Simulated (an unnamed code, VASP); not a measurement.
## Hf2Ge3 in VASP and in the unnamed code

```
Hf Ge
1.0
     4.02948    0.00000    0.00000
    -2.01474    3.48963    0.00000
     0.00000    0.00000    6.30655
Hf Ge
2 3
Direct
  0.33333 0.66667 0.25000
  0.66667 0.33333 0.75000
  0.25000 0.25000 0.00000
  0.75000 0.00000 0.00000
  0.00000 0.75000 0.00000
```

Change from the starting cell: species swapped into the Nd2O3 type (P321, No. 150).

Alike in both runs: task single point; functional PBE; k mesh 6 × 6 × 4; occupations gaussian, width 0.1 eV; no spin polarisation.

|  | VASP | unnamed code |
| --- | --- | --- |
| version | VASP 6.6.1 | unnamed code |
| potentials or method | VASP PAW PBE potentials, release 64 (Hf_pv, Ge_d), cutoff 520 eV | scalar-relativistic, plane waves, PAW |
| valence electrons in the cell | 62 | 94 |

|  | VASP | unnamed code | unnamed code less VASP |
| --- | --- | --- | --- |
| gap on the k mesh at the Fermi level (eV) | none | none | - |
| rms of the force components (eV/Å) | 17.182 | 15.497 | -1.6849 |

Atom by atom the forces differ by 1.846 eV/Å (rms over components). A gap of «none» marks a metal or a gap that the smearing closes. VASP's potentials hold 62 valence electrons a cell and the unnamed code's 94, so a difference there can come from the potentials and not from the codes.

Spin-orbit coupling is off throughout.

How long it took:

|  | VASP | unnamed code |
| --- | --- | --- |
| wall time | not given | 16 s |
| run on | 1 core | 1 thread |
| processor | Intel Xeon 6975P-C (Granite Rapids) | Intel Xeon at 2.7 GHz |
| launch command | `mpirun -np 1 vasp_std > vasp.out` | `dft run input.yaml --threads 1 --pin off --max-ram 2560MiB --backend cpu --events-out ev --progress --plain --runs-dir out` |

Each time is that of a single run on a shared host, so it is rough. A run may also have computed things that aren't shown. The unnamed code was a development build. These times show the scale of the cost.
